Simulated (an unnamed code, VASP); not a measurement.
**Two plane-wave programs on BP**

```
CELL_PARAMETERS angstrom
3.29129 0.00000 0.00000
-1.64565 2.85034 0.00000
0.00000 0.00000 22.80000
ATOMIC_POSITIONS crystal
B 0.33333 0.66667 0.33245
P 0.66667 0.33333 0.33277
```

Alike in both runs: task single point; functional PBE; dispersion D3(BJ); k mesh 12 × 12 × 1; occupations gaussian, width 0.04 eV; no spin polarisation.

|  | VASP | unnamed code |
| --- | --- | --- |
| version | VASP 6.6.1 | unnamed code |
| potentials or method | VASP PAW PBE potentials, release 64 (B, P) | scalar-relativistic, plane waves, PAW |
| plane-wave cutoff (eV) | 420 | 420 |
| valence electrons in the cell | 8 | 8 |

|  | VASP | unnamed code | unnamed code less VASP |
| --- | --- | --- | --- |
| gap on the k mesh at the Fermi level (eV) | 0.97 | 0.96 | -0.012 |
| least direct gap on the mesh (eV) | 0.97 | 0.96 | -0.012 |
| rms of the force components (eV/Å) | 0.012 | 0.012 | +0.0001 |

Atom by atom the forces differ by 0.000 eV/Å (rms over components).

Time and hardware:

- unnamed code: 1.5 s of wall time on 2 threads of an Intel Xeon 6975P-C (Granite Rapids), started by `dft run input.yaml --threads 2 --pin off --max-ram 5120MiB --backend cpu --events-out ev --progress --plain --runs-dir out`.

Each run was timed once on a host shared with other jobs, which can slow it. A time includes anything else that the run computed. The unnamed code was a development build. These times show the scale of the cost.
